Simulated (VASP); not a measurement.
Input of a VASP 6.6.1 run:

The input INCAR:

```
SYSTEM = B17N15
PREC = Accurate ; ENCUT = 520
EDIFF = 1E-6 ; ISMEAR = -1
SIGMA = 0.01 ; LREAL = Auto
LASPH = .TRUE. ; NELM = 120
ALGO = Normal ; ISIF = 2
LWAVE = .FALSE. ; LCHARG = .FALSE.
GGA = PE ; NBANDS = 85
GGA_COMPAT = .FALSE.
```

File KPOINTS:

```
Automatic mesh
0
Gamma
  2 2 2
  0.5 0.5 0.5
```

File POSCAR:

```
B17N15
1.0
   -3.6241103844      3.6241103844     -3.6241103844
    3.6241103844      3.6241103844      3.6241103844
    3.6241103844     -3.6241103844     -3.6241103844
B N
17 15
Direct
   -0.0013542582      0.0030932789      0.0012238574
   -0.0019564704      0.2503896393      0.7482480239
    0.0022358258      0.5048945858      0.5030071472
    0.0028343696      0.7527923563      0.2506454744
    0.2504513340      0.0004219008      0.7454737583
    0.2344964587      0.2504587039      0.4907370056
    0.2459654140      0.4977009201      0.2485412040
    0.2531099076      0.7486017444      0.0012244171
    0.5005085434     -0.0155157892      0.4907231841
    0.5003836160      0.2503252675      0.2176607260
    0.5004108298      0.5003393097     -0.0045756429
    0.5004299283      0.7480237884      0.7482606621
    0.7477599167     -0.0040918607      0.2485293975
    0.7503816779      0.2503821007     -0.0045260879
    0.7664488595      0.5163841596      0.7567027205
    0.7548987333      0.7521597244      0.5030062988
    0.5004060498      0.2504012785      0.5360769771
   -0.0084969693     -0.0023977900      0.2451266621
   -0.0009556565      0.2503848127     -0.0001694099
    0.0093683428      0.5065315116      0.7540517115
    0.0017924287      0.7517603415      0.5012135456
    0.2520015170      0.0019937445      0.0041405398
    0.2484174879      0.2503807083      0.7528616344
    0.2442997650      0.5032199060      0.4979516168
    0.2476440180      0.7414603438      0.2451270282
    0.5004161016     -0.0015987030      0.7528527575
    0.5003959107      0.4987369878      0.2525759939
    0.5004131180      0.7490120085     -0.0001478830
    0.7532427924     -0.0057732103      0.4979158643
    0.7488252050      0.2503932389      0.2525801463
    0.7524139765      0.5023759633      0.0048287256
    0.7565501284      0.7593201050      0.7540658160
```

Potentials or basis: VASP PAW PBE potentials, release 64 (B, N).

The run is started by

```sh
$ cat potpaw_PBE.64/B/POTCAR potpaw_PBE.64/N/POTCAR > POTCAR
$ mpirun -np 1 vasp_std > vasp.out
```

(1) What does it give for the pressure?

(2) Estimate the band gap on the k mesh.

(3) Predict the largest force.

Answers

(1) 10.0 GPa.

(2) 0.90 eV.

(3) 0.178 eV/Å.

Caveat: the k points lie up to 0.61 Å⁻¹ apart.

Timing: the PBE single point behind this (32 atoms in its input) took 4.1 min (wall time) on one MPI rank of Intel Xeon 8259CL. The host was shared with other jobs, which can slow a run.
